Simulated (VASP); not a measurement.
# MoS2 (R3m) in VASP: single point with LDA

Aim: the single point of MoS2 with LDA.

Program: VASP 6.6.1. These are calculated values, not measurements. Logs are shortened: lines on timing, memory, paths and dates and some standing lists are left out, and cuts for length are marked.

## (1) The cell of the first run

The structure is trigonal, space group R3m (No. 160). Conventional cell: a = 3.160 Å, b = 3.160 Å, c = 18.450 Å, α = 90.00°, β = 90.00°, γ = 120.00°. Mo (site symmetry 3m) has 6 S at 2.39 Å and 6 Mo at 3.16 Å within 3.2 Å. S (site symmetry 3m) has 3 Mo at 2.39 Å and 7 S at 3.08 to 3.16 Å within 3.2 Å. S (site symmetry 3m) has 3 Mo at 2.39 Å and 7 S at 3.08 to 3.16 Å within 3.2 Å.

## (2) Single point, LDA

INCAR reads:

```
SYSTEM = MoS2
PREC = Accurate
ENCUT = 500
EDIFF = 1E-6
ISMEAR = 1
SIGMA = 0.14
LREAL = .FALSE.
LASPH = .TRUE.
NELM = 120
ALGO = Normal
ISIF = 2
LWAVE = .FALSE.
LCHARG = .FALSE.
NBANDS = 20
GGA_COMPAT = .FALSE.
```

KPOINTS reads:

```
Automatic mesh
0
G
  8 8 8
  0 0 0
```

POSCAR reads:

```
MoS2
1.0
    1.5800000000      0.9122100000      6.1500000000
   -1.5800000000      0.9122100000      6.1500000000
    0.0000000000     -1.8244300000      6.1500000000
Mo S
1 2
Direct
    0.0000000000      0.0000000000      0.0000000000
    0.2500000000      0.2500000000      0.2500000000
    0.4170000000      0.4170000000      0.4170000000
```

Potentials or basis: VASP PAW LDA potentials, release 64 (Mo_sv, S).

Started as:

```bash
> cat potpaw_LDA.64/Mo_sv/POTCAR potpaw_LDA.64/S/POTCAR > POTCAR
> mpirun -np 1 vasp_std > vasp.out
```

OUTCAR:

```text
SYSTEM = MoS2
   PREC = Accurate
   ENCUT = 500
   EDIFF = 1E-6
   ISMEAR = 1
   LREAL = .FALSE.
   LASPH = .TRUE.
   NELM = 120
   ISIF = 2

 ion  position               nearest neighbor table
   1  0.000  0.000  0.000-   2 2.39   2 2.39   2 2.39   3 2.39   3 2.39   3 2.39
   2  0.250  0.250  0.250-   1 2.39   1 2.39   1 2.39
   3  0.417  0.417  0.417-   1 2.39   1 2.39   1 2.39

  LATTYP: Found a trigonal (rhomboedric) cell.
 ALAT       =     6.4149066310
 COS(alpha) =     0.8786713151

  Lattice vectors:

 A1 = (   1.5800000000,   0.9122100000,   6.1500000000)
 A2 = (  -1.5800000000,   0.9122100000,   6.1500000000)
 A3 = (   0.0000000000,  -1.8244300000,   6.1500000000)

Analysis of symmetry for initial positions (statically):
=====================================================================
 Subroutine PRICEL returns:
 Original cell was already a primitive cell.

 Routine SETGRP: Setting up the symmetry group for a
 trigonal (rhombohedral) supercell.

 Subroutine GETGRP returns: Found  6 space group operations
 (whereof  6 operations were pure point group operations)
 out of a pool of 12 trial point group operations.

The static configuration has the point symmetry C_3v.

Analysis of symmetry for dynamics (positions and initial velocities):
=====================================================================
 Subroutine PRICEL returns:
 Original cell was already a primitive cell.

 Routine SETGRP: Setting up the symmetry group for a
 trigonal (rhombohedral) supercell.

 Subroutine GETGRP returns: Found  6 space group operations
 (whereof  6 operations were pure point group operations)
 out of a pool of 12 trial point group operations.

The dynamic configuration has the point symmetry C_3v.

 Subroutine INISYM returns: Found  6 space group operations
 (whereof  6 operations are pure point group operations),
 and found     1 'primitive' translations

----------------------------------------------------------------------------------------

                                     Primitive cell

  volume of cell :      53.1839

  direct lattice vectors                    reciprocal lattice vectors
     1.580000000  0.912210000  6.150000000     0.316455696  0.182705800  0.054200641
    -1.580000000  0.912210000  6.150000000    -0.316455696  0.182705800  0.054200641
     0.000000000 -1.824430000  6.150000000     0.000000000 -0.365411600  0.054200344

  length of vectors
     6.414906631  6.414906631  6.414908014     0.369409429  0.369409429  0.369409413

  position of ions in fractional coordinates (direct lattice)
     0.000000000  0.000000000  0.000000000
     0.250000000  0.250000000  0.250000000
     0.417000000  0.417000000  0.417000000

  ion indices of the primitive-cell ions
   primitive index   ion index
                 1           1
                 2           2
                 3           3

----------------------------------------------------------------------------------------

 KPOINTS: Automatic mesh

Automatic generation of k-mesh.
 Grid dimensions read from file:
 generate k-points for:    8    8    8

 Generating k-lattice:

  Cartesian coordinates                     Fractional coordinates (reciprocal lattice)
     0.039556962  0.022838225  0.006775080     0.125000000  0.000000000  0.000000000
    -0.039556962  0.022838225  0.006775080     0.000000000  0.125000000  0.000000000
     0.000000000 -0.045676450  0.006775043    -0.000000000 -0.000000000  0.125000000

  Length of vectors
     0.046176179  0.046176179  0.046176177

  Shift w.r.t. Gamma in fractional coordinates (k-lattice)
     0.000000000  0.000000000  0.000000000

 Subroutine IBZKPT returns following result:
 ===========================================

 Found     65 irreducible k-points:

 Following reciprocal coordinates:
            Coordinates               Weight
  0.000000  0.000000  0.000000      1.000000
  0.125000  0.000000  0.000000      6.000000
  0.250000  0.000000  0.000000      6.000000
  0.375000  0.000000  0.000000      6.000000
  0.500000  0.000000  0.000000      3.000000
  0.125000  0.125000  0.000000      6.000000
[... 16 lines left out ...]
  0.250000  0.125000  0.125000      6.000000
  0.375000  0.125000  0.125000      6.000000
 [... further k-points ...]
   k-points           NKPTS =     65   k-points in BZ     NKDIM =     65   number of bands    NBANDS=     20
   number of dos      NEDOS =    301   number of ions     NIONS =      3
   total plane-waves  NPLWV = 110592
   dimension x,y,z NGX =    48 NGY =   48 NGZ =   48
   dimension x,y,z NGXF=    96 NGYF=   96 NGZF=   96
   ions per type =               1   2
   NGX,Y,Z   is equivalent  to a cutoff of  12.44, 12.44, 12.44 a.u.
   NGXF,Y,Z  is equivalent  to a cutoff of  24.88, 24.88, 24.88 a.u.
 SYSTEM =  MoS2
   PREC   = accura    normal or accurate (medium, high low for compatibility)
   ISTART =      0    job   : 0-new  1-cont  2-samecut
   ICHARG =      2    charge: 1-file 2-atom 10-const
   ISPIN  =      1    spin polarized calculation?
   LNONCOLLINEAR =      F non collinear calculations
   LSORBIT =      F    spin-orbit coupling
   LASPH  =      T    aspherical Exc in radial PAW
   ENCUT  =  500.0 eV  36.75 Ry    6.06 a.u.  11.70 11.70 11.70*2*pi/ulx,y,z
   NELM   =    120;   NELMIN=  2; NELMDL= -5     # of ELM steps
   EDIFF  = 0.1E-05   stopping-criterion for ELM
   LREAL  =      F    real-space projection
   EDIFFG = 0.1E-04   stopping-criterion for IOM
   NSW    =      0    number of steps for IOM
   IBRION =     -1    ionic relax: 0-MD 1-quasi-New 2-CG
   NFREE  =      0    steps in history (QN), initial steepest desc. (CG)
   ISIF   =      2    stress and relaxation
   ISYM   =      2    0-nonsym 1-usesym 2-fastsym
   POTIM  = 0.5000    time-step for ionic-motion
   TEBEG  =    0.0;   TEEND  =   0.0 temperature during run
   PSTRESS=    0.0 pullay stress
   NELECT =      26.0000    total number of electrons
   NUPDOWN=      -1.0000    fix difference up-down
   EMIN   =  10.00;   EMAX   =-10.00  energy-range for DOS
   EFERMI =   0.00;   METHOD = LEGACY
   ISMEAR =     1;   SIGMA  =   0.14  broadening in eV -4-tet -1-fermi 0-gaus
   EFERMI_NEDOS =   21; number of points for ismear=-14 and -15
   IALGO  =     38    algorithm
   IMIX   =      4    mixing-type and parameters
     AMIX     =   0.40;   BMIX     =  1.00
     AMIX_MAG =   1.60;   BMIX_MAG =  1.00
  volume/ion in A,a.u.               =      17.73       119.63
  Fermi-wavevector in a.u.,A,eV,Ry     =   1.289652  2.437090 22.629253  1.663203
  Thomas-Fermi vector in A             =   2.421532
   LORBIT       =      0    0 simple, 1 ext, 2 COOP (PROOUT), +10 PAW based schemes
   GGA     = CA    functional components
   LHFCALC =     F    Hartree Fock is set to
   AEXX    =    0.0000 exact exchange contribution
   IVDW    =     0    specifies the selected vdW correction
   LEPSILON=     F    determine dielectric tensor
   LRPA    =     F    only Hartree local field effects (RPA)
 non-spin polarized calculation
 Methfessel and Paxton  Order N= 1 SIGMA  =   0.14
  energy-cutoff  :      500.00
  volume of cell :       53.18
 maximum number of plane-waves:      1363
   NGX = 23   NGY = 23   NGZ = 23

 number of electron      25.9999998 magnetization

 Free energy of the ion-electron system (eV)
  ---------------------------------------------------
  ext. energy  EPLUGINS =         0.00000000
  ---------------------------------------------------
  free energy    TOTEN  =       -24.46087716 eV

  energy without entropy =      -24.46093413  energy(sigma->0) =      -24.46089615

 E-fermi :   7.6147     XC(G=0): -11.1294

 val. band max:        7.5270944404   @ k =   0.5000   0.5000   0.5000
 cond. band min:       8.4909814938   @ k =  -0.2500   0.1250   0.0000
 fundamental gap:      0.9638870534
 Fermi energy:         7.6146886729

 k-point     1 :       0.0000    0.0000    0.0000
  band No.  band energies     occupation
      1     -53.7034      2.00000
      2     -28.0721      2.00000
      3     -27.8276      2.00000
      4     -27.8276      2.00000
      5      -7.5428      2.00000
      6      -5.7929      2.00000
[... 12 lines left out ...]
     19      15.5420      0.00000
     20      15.8285      0.00000

 k-point     2 :       0.1250    0.0000    0.0000
  band No.  band energies     occupation
      1     -53.6971      2.00000
      2     -28.0598      2.00000
      3     -27.8901      2.00000
      4     -27.8418      2.00000
      5      -7.2996      2.00000
      6      -5.7212      2.00000
[... 12 lines left out ...]
     19      15.9398      0.00000
     20      16.4359      0.00000

 k-point     3 :       0.2500    0.0000    0.0000
  band No.  band energies     occupation
      1     -53.6818      2.00000
      2     -28.0383      2.00000
      3     -28.0299      2.00000
      4     -27.8757      2.00000
      5      -6.6536      2.00000
      6      -5.5313      2.00000
[... 12 lines left out ...]
     19      15.6584      0.00000
     20      16.3724      0.00000

 k-point     4 :       0.3750    0.0000    0.0000
  band No.  band energies     occupation
      1     -53.6666      2.00000
      2     -28.1831      2.00000
      3     -28.0000      2.00000
      4     -27.9094      2.00000
      5      -5.8796      2.00000
      6      -5.3131      2.00000
[... 12 lines left out ...]
     19      14.5050      0.00000
     20      15.0066      0.00000

 k-point     5 :       0.5000    0.0000    0.0000
  band No.  band energies     occupation
      1     -53.6602      2.00000
      2     -28.2422      2.00000
      3     -27.9875      2.00000
      4     -27.9233      2.00000
      5      -5.4922      2.00000
      6      -5.2172      2.00000
[... 12 lines left out ...]
     19      14.2290      0.00000
     20      14.8385      0.00000
[... 353 lines left out ...]
      6      -5.3233      2.00000
[... 12 lines left out ...]
     19      14.5607      0.00000
     20      15.4218      0.00000

 k-point    22 :       0.1250    0.1250    0.1250
  band No.  band energies     occupation
      1     -53.7033      2.00000
      2     -28.0721      2.00000
      3     -27.8276      2.00000
      4     -27.8276      2.00000
      5      -7.5130      2.00000
      6      -5.8509      2.00000
[... 12 lines left out ...]
     19      15.6090      0.00000
     20      15.9755      0.00000

 k-point    23 :       0.2500    0.1250    0.1250
  band No.  band energies     occupation
      1     -53.6971      2.00000
      2     -28.0598      2.00000
      3     -27.8901      2.00000
      4     -27.8418      2.00000
      5      -7.2522      2.00000
      6      -5.8061      2.00000
[... 12 lines left out ...]
     19      16.0959      0.00000
     20      16.5183      0.00000

 k-point    24 :       0.3750    0.1250    0.1250
  band No.  band energies     occupation
      1     -53.6818      2.00000
      2     -28.0383      2.00000
      3     -28.0300      2.00000
      4     -27.8757      2.00000
      5      -6.5978      2.00000
      6      -5.6144      2.00000
[... 12 lines left out ...]
     19      15.9247      0.00000
     20      16.0801      0.00000

 [... further k-points ...]
[... 5 lines left out ...]
  --------------------------------------------------------------------------------------
  -------------------------------------------------------------------------------------
  Total       -1.0391928     -1.0391926     -0.2255167      0.0000000      0.0000001      0.0000000
  in kB      -31.3059457    -31.3059394     -6.7937467      0.0000000      0.0000037      0.0000000
  external PRESSURE =     -23.1352106 kB  Pullay stress =       0.0000000 kB

 VOLUME and BASIS-vectors are now :
 -----------------------------------------------------------------------------
  energy-cutoff  :      500.00
  volume of cell :       53.18
      direct lattice vectors                 reciprocal lattice vectors
     1.580000000  0.912210000  6.150000000     0.316455696  0.182705800  0.054200641
    -1.580000000  0.912210000  6.150000000    -0.316455696  0.182705800  0.054200641
     0.000000000 -1.824430000  6.150000000     0.000000000 -0.365411600  0.054200344

 POSITION                                       TOTAL-FORCE (eV/Angst)
 -----------------------------------------------------------------------------------
      0.00000      0.00000      0.00000         0.000000     -0.000000      0.083575
      0.00000     -0.00000      4.61250         0.000000      0.000000     -0.097857
      0.00000     -0.00000      7.69365         0.000000     -0.000000      0.014282
 -----------------------------------------------------------------------------------
    total drift:                                0.000000     -0.000003      0.000068

  FREE ENERGIE OF THE ION-ELECTRON SYSTEM (eV)
  ---------------------------------------------------
  free  energy   TOTEN  =       -24.4608771593 eV

  energy  without entropy=      -24.4609341251  energy(sigma->0) =      -24.46089615
```

It took 2.9 min on 1 thread of Intel Xeon 8481C, shared host; peak memory 0.28 GiB.

Results:

```yaml
Free_energy: -24.4609 eV
Pressure: -2.3 GPa
Largest_force: 0.098 eV/Å
Band_gap_on_the_k_mesh: 0.96 eV (least direct gap 2.03 eV)
```

Forces in eV/Å, atoms in the order of the input:
```
Mo   0.000  0.000  0.084
S    0.000  0.000 -0.098
S    0.000  0.000  0.014
```

Stress tensor (GPa, compression positive):
```
-3.13  0.00  0.00
 0.00 -3.13  0.00
 0.00  0.00 -0.68
```

Levels at points of the mesh, in eV from the valence-band top:
| k point | band 10 | band 11 | band 12 | band 13 | band 14 | band 15 | band 16 | band 17 |
| --- | --- | --- | --- | --- | --- | --- | --- | --- |
| (0.00, 0.00, 0.00) | -2.36 | -2.36 | -1.27 | -1.22 | 2.00 | 2.00 | 2.44 | 2.44 |
| (0.50, 0.00, 0.00) | -4.08 | -2.35 | -1.66 | -1.52 | 1.55 | 1.97 | 3.41 | 3.48 |
| (0.50, 0.50, 0.00) | -4.01 | -2.94 | -1.84 | -1.34 | 1.51 | 2.10 | 2.93 | 3.91 |
| (0.50, 0.50, 0.50) | -3.51 | -2.33 | -2.33 | 0.00 | 2.10 | 2.10 | 2.30 | 2.30 |
